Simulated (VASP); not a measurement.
Wanted: the native input for a VASP 6.6.1 run.

```yaml
Task: single point
Functional: PBEsol
Potentials_or_basis: VASP PAW PBE potentials, release 64 (Co_sv, Si)
Cutoff: 690 eV
k_mesh: 5 × 5 × 5
Occupations: fermi-dirac, width 0.05 eV
Spin: collinear spin, ferromagnetic start
Starting_moments: "[1.5, 1.5, 1.5, 1.5, 0.0, 0.0, 0.0, 0.0] μB"
Fixed_moment: 6 μB
Dipole_correction: no
Further_INCAR_settings: ALGO = Normal; EDIFF = 1e-06; NBANDS = 56
```

The structure of CoSi lies in POSCAR:

```
CoSi
1.0
    4.4380000000      0.0000000000      0.0000000000
    0.0000000000      4.4380000000      0.0000000000
    0.0000000000      0.0000000000      4.4380000000
Co Si
4 4
Direct
    0.8600000000      0.6400000000      0.3600000000
    0.6400000000      0.3600000000      0.8600000000
    0.3600000000      0.8600000000      0.6400000000
    0.1400000000      0.1400000000      0.1400000000
    0.1570000000      0.3430000000      0.6570000000
    0.3430000000      0.6570000000      0.1570000000
    0.6570000000      0.1570000000      0.3430000000
    0.8430000000      0.8430000000      0.8430000000
```

The input as run:

INCAR

```
ALGO     = Normal         # electronic algorithm
EDIFF    = 1E-6           # SCF threshold, eV
ENCUT    = 690            # plane-wave cutoff, eV
GGA      = PS             # functional
GGA_COMPAT= False        
ISIF     = 2              # what is computed and relaxed
ISMEAR   = -1             # smearing method
ISPIN    = 2              # spin polarisation
LASPH    = True           # aspherical terms in the spheres
LCHARG   = False          # write CHGCAR
LMAXMIX  = 4              # l up to which the mixer works
LORBIT   = 11             # projections on sites
LREAL    = False          # projectors in reciprocal space
LWAVE    = False          # write WAVECAR
MAGMOM   = 1.5 1.5 1.5 1.5 0 0 0 0 # initial moments
NBANDS   = 56             # bands
NELM     = 200            # most SCF steps
NUPDOWN  = 6.0            # fixed moment
PREC     = Accurate       # precision mode
SIGMA    = 0.05           # smearing width, eV
```

KPOINTS

```
k-points
0
Gamma
  5 5 5
```

Potentials or basis: VASP PAW PBE potentials, release 64 (Co_sv, Si).

Command:

```console
$ cat potpaw_PBE.64/Co_sv/POTCAR potpaw_PBE.64/Si/POTCAR > POTCAR
$ mpirun -np 1 vasp_std > vasp.out
```

It gave:

- Pressure: 7.7 GPa
- Largest force: 0.244 eV/Å
- Net moment: 6.00 μB per cell
- Site moments: Co +1.33; Si +0.07 μB
- Valence electrons inside the program's atomic spheres: Co 15.19; Si 1.65

Caveat: the cell stands under pressure; the PAW data sets were made with another functional, which shifts forces and pressure a little; the total moment is fixed, so each spin has its own Fermi level and the state may be an excited one.

Run time: 2.7 min on 1 thread of Intel(R) Xeon(R) Platinum 8375C CPU @ 2.90GHz (Ice Lake), with other jobs on the host, peak memory 0.34 GiB.
